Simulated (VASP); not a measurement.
A run of VASP 6.6.1 is set up as follows.

File INCAR:

```
ALGO     = Normal         # electronic algorithm
DIPOL    = 0.5 0.5 0.374
EDIFF    = 1E-6           # SCF threshold, eV
ENCUT    = 520            # plane-wave cutoff, eV
GGA      = PE             # functional
GGA_COMPAT= False        
IDIPOL   = 3            
ISIF     = 2              # what is computed and relaxed
ISMEAR   = 0              # smearing method
IVDW     = 12             # dispersion correction
LASPH    = True           # aspherical terms in the spheres
LCHARG   = True           # write CHGCAR
LDIPOL   = True         
LELF     = True           # ELF
LREAL    = False          # projectors in reciprocal space
LVACPOTAV= True         
LVHAR    = True         
LWAVE    = False          # write WAVECAR
NBANDS   = 50             # bands
NELM     = 120            # most SCF steps
NELMDL   = -8           
PREC     = Accurate       # precision mode
SIGMA    = 0.05           # smearing width, eV
```

Contents of KPOINTS:

```
k-points
0
Gamma
  7 7 1
```

POSCAR

```
SnO
1.0
    3.8201526153      0.0003049773      0.0000000000
   -0.0003049773      3.8201526153      0.0000000000
    0.0000000000      0.0000000000     22.2260756252
Sn O
4 4
Direct
    0.9999453016      0.9999457100      0.2024648920
    0.4999453016      0.4999457100      0.3083063027
    0.7499453016      0.9999457100      0.4402796440
    0.2499453016      0.4999457100      0.5461193766
    0.9999461184      0.4999457100      0.2555642255
    0.4999461184      0.9999457100      0.2553802119
    0.7499461184      0.4999457100      0.4932049172
    0.2499461184      0.9999457100      0.4930212425
```

Potentials or basis: VASP PAW PBE potentials, release 64 (Sn_d, O).

Launch:

```sh
$ cat potpaw_PBE.64/Sn_d/POTCAR potpaw_PBE.64/O/POTCAR > POTCAR
$ mpirun -np 1 vasp_std > vasp.out
```

Task: Predict the band gap on the k mesh.

Result: 1.66 eV (least direct gap 2.30 eV).

Task: Predict the largest force.

Result: 0.157 eV/Å.

Task: Predict the dispersion energy per atom.

Result: -0.173 eV.

Forces in eV/Å, atoms in the order of the input:
```
Sn  -0.020  0.000 -0.095
Sn  -0.126  0.000  0.094
Sn   0.126  0.000 -0.094
Sn   0.020  0.000  0.095
O   -0.152  0.000  0.004
O    0.039  0.000  0.001
O   -0.039  0.000 -0.001
O    0.152  0.000 -0.004
```

Caveat: the cell differs from its parent crystal (layers slid over each other, then relaxed in part); spin-orbit coupling is left out, which moves the levels of the heavy elements.

Run time: the PBE+D3(BJ) single point behind this (8 atoms in its input) took 5.7 min of wall time on one MPI rank of virtual AMD Turin. The host was shared with other jobs.
